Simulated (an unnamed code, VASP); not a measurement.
**LiNbO3 in VASP and in the unnamed code**

INCAR

```
SYSTEM = LiNbO3
PREC = Accurate
ENCUT = 520
EDIFF = 1E-6
ISMEAR = 0
SIGMA = 0.05
LREAL = .FALSE.
LASPH = .TRUE.
NELM = 80
ALGO = Normal
ISIF = 2
LWAVE = .FALSE.
LCHARG = .FALSE.
GGA = PE
NBANDS = 45
```

Contents of KPOINTS:

```
Automatic mesh
0
G
  6 6 6
  0 0 0
```

File POSCAR:

```
LiNbO3
1.0
    2.5948427099      1.6946882047      4.6721811297
   -2.5948427099      1.6946882047      4.6721811297
    0.0000000000     -3.3893764093      4.6721811297
Li Nb O
2 2 6
Direct
    0.2816289705      0.2816289705      0.2816289705
    0.7816289705      0.7816289705      0.7816289705
    0.0004207091      0.0004207091      0.0004207091
    0.5004207091      0.5004207091      0.5004207091
    0.1105883052      0.3579662670      0.7210657481
    0.7210657481      0.1105883052      0.3579662670
    0.3579662670      0.7210657481      0.1105883052
    0.2210657481      0.8579662670      0.6105883052
    0.8579662670      0.6105883052      0.2210657481
    0.6105883052      0.2210657481      0.8579662670
```

Input for the unnamed code:

```yaml
crystal:
  lattice:
    - [2.5948427099, 1.6946882047, 4.6721811297]
    - [-2.5948427099, 1.6946882047, 4.6721811297]
    - [0.0, -3.3893764093, 4.6721811297]
  atoms:
    - { symbol: Li, position: [0.2816289705, 0.2816289705, 0.2816289705] }
    - { symbol: Li, position: [0.7816289705, 0.7816289705, 0.7816289705] }
    - { symbol: Nb, position: [0.0004207091, 0.0004207091, 0.0004207091] }
    - { symbol: Nb, position: [0.5004207091, 0.5004207091, 0.5004207091] }
    - { symbol: O, position: [0.1105883052, 0.357966267, 0.7210657481] }
    - { symbol: O, position: [0.7210657481, 0.1105883052, 0.357966267] }
    - { symbol: O, position: [0.357966267, 0.7210657481, 0.1105883052] }
    - { symbol: O, position: [0.2210657481, 0.857966267, 0.6105883052] }
    - { symbol: O, position: [0.857966267, 0.6105883052, 0.2210657481] }
    - { symbol: O, position: [0.6105883052, 0.2210657481, 0.857966267] }
basis:
  ecutwfc: 420
kpoints:
  mp_grid: { grid: [6, 6, 6] }
hamiltonian:
  xc: pbe
scf:
  occupations: { method: gaussian, width: 0.05 }
output:
  forces: true
  stress: true
  eigenvalues: true
  write_density: true
  write_potential: true
  elf: true
  volumetric_format: npy
```

Change from the starting cell: strain +0.1312 x Voigt [0, 1, 0, 0, 0, 0], atoms carried along.

Alike in both runs: task single point; functional PBE; k mesh 6 × 6 × 6; occupations gaussian, width 0.05 eV; no spin polarisation.

```csv
,VASP,unnamed code
version,VASP 6.6.1,unnamed code
potentials or method,"VASP PAW PBE potentials, release 64 (Li_sv, Nb_sv, O), cutoff 520 eV","scalar-relativistic, plane waves, PAW"
valence electrons in the cell,68,68
```

```csv
,VASP,unnamed code,unnamed code less VASP
gap on the k mesh at the Fermi level (eV),2.63,2.64,+0.011
least direct gap on the mesh (eV),2.68,2.69,+0.011
rms of the force components (eV/Å),0.744,0.744,-0.0001
```

Atom by atom the forces differ by 0.007 eV/Å (rms over components).

Noted on VASP's run: the cutoff is short for stress, so the pressure is rough.

How long it took:

- unnamed code: 40 s of wall time on 2 threads of an Intel Xeon at 2.5 GHz (Skylake/Cascade Lake), started by `dft run input.yaml --threads 2 --pin off --max-ram 5120MiB --backend cpu --events-out ev --progress --plain --runs-dir out`.

Each time is that of a single run on a host shared with other jobs, which can slow it. A run may also have computed things that aren't shown. The unnamed code was a development build. These times show the scale of the cost.
